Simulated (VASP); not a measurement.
**Li3ZrO: single point with PBE**

The system is Li3ZrO.

```
Li Zr O
1.0
     3.22722    0.00000    0.00000
     0.00000    3.22722    0.00000
     0.00000    0.00000   15.06280
Li Zr O
6 2 2
Direct
  0.50000 0.50000 0.50000
  0.00000 0.00000 0.50000
  0.50000 0.00000 0.21495
  0.00000 0.50000 0.78505
  0.50000 0.00000 0.66438
  0.00000 0.50000 0.33562
  0.50000 0.00000 0.92681
  0.00000 0.50000 0.07319
  0.50000 0.00000 0.08506
  0.00000 0.50000 0.91494
```

| Quantity | Value |
| --- | --- |
| Program | VASP 6.6.1 |
| Task | single point |
| Functional | PBE |
| Potentials or basis | VASP PAW PBE potentials, release 64 (Li_sv, Zr_sv, O) |
| Cutoff | 750 eV |
| k mesh | 10 × 10 × 2 |
| Occupations | gaussian, width 0.1 eV |
| Spin | no spin polarisation |

```
Pressure               : -0.1 GPa
Largest force          : 0.017 eV/Å
Band gap on the k mesh : zero (bands 27 and 28 overlap by 2.36 eV)
```

Forces on the atoms (eV/Å):
```
Li   0.000  0.000  0.000
Li   0.000  0.000  0.000
Li   0.000  0.000 -0.002
Li   0.000  0.000  0.002
Li   0.000  0.000 -0.002
Li   0.000  0.000  0.002
Zr   0.000  0.000 -0.017
Zr   0.000  0.000  0.017
O    0.000  0.000  0.007
O    0.000  0.000 -0.007
```

Levels at points of the mesh, in eV from the Fermi level:
| k point | band 24 | band 25 | band 26 | band 27 | band 28 | band 29 | band 30 | band 31 |
| --- | --- | --- | --- | --- | --- | --- | --- | --- |
| (0.00, 0.00, 0.00) | -3.28 | -2.80 | -2.32 | -1.53 | -0.94 | 0.23 | 0.23 | 0.32 |
| (0.50, 0.00, 0.00) | -1.06 | -0.80 | -0.80 | 0.21 | 0.21 | 0.58 | 0.58 | 1.87 |
| (0.50, 0.50, 0.00) | -2.78 | 0.14 | 0.14 | 0.83 | 0.83 | 1.75 | 1.75 | 1.92 |
| (0.00, 0.00, 0.50) | -3.28 | -3.02 | -1.74 | -1.57 | -1.53 | 0.23 | 0.23 | 0.74 |
| (0.50, 0.00, 0.50) | -1.02 | -0.87 | -0.87 | 0.29 | 0.29 | 0.55 | 0.55 | 1.87 |
| (0.50, 0.50, 0.50) | -2.78 | 0.14 | 0.14 | 0.84 | 0.84 | 1.75 | 1.75 | 1.91 |

Wall time 5.4 min on 1 thread of Oxide Virtual Turin-like Processor (shared host), peak memory 0.53 GiB.
